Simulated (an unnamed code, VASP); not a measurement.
GaN in VASP and in the unnamed code

```
CELL_PARAMETERS angstrom
0.03720 2.10355 2.10355
2.10355 0.03720 2.10355
2.10355 2.10355 0.03720
ATOMIC_POSITIONS crystal
Ga 0.00000 0.00000 0.00000
N 0.50000 0.50000 0.50000
```

Change from the starting cell: epitaxial_111 strain -2.0%.

Alike in both runs: task single point; functional r2SCAN; k mesh 10 × 10 × 10; occupations fermi-dirac, width 0.02 eV; non-collinear spin, spin-orbit coupling.

|  | VASP | unnamed code |
| --- | --- | --- |
| version | VASP 6.6.1 | unnamed code |
| potentials or method | VASP PAW PBE potentials, release 64 (Ga_d, N) | plane waves, PAW |
| plane-wave cutoff (eV) | 520 | 500 |
| valence electrons in the cell | 18 | 18 |

The unnamed code gave:

| Property | Result |
| --- | --- |
| pressure (GPa) | 8.9 |
| traceless stress, the component that is largest in VASP (GPa) | -4.49 |

Task: What did VASP give for the same quantities?

Result: Pressure (GPa): 10.5; traceless stress, the component that is largest in VASP (GPa): -4.45.

VASP's potentials were made for PBE, not for r2SCAN. The functional is the same, so the differences come from potentials, cutoffs and numerics.

Cost of the runs:

- unnamed code: 13 s of wall time on 1 NVIDIA H100 GPU, with 2 threads of an AMD EPYC 7R13 (Zen 3).

Each time is that of a single run on a host shared with other jobs, which can slow it. A run may also have computed things that aren't shown. The unnamed code was a development build.
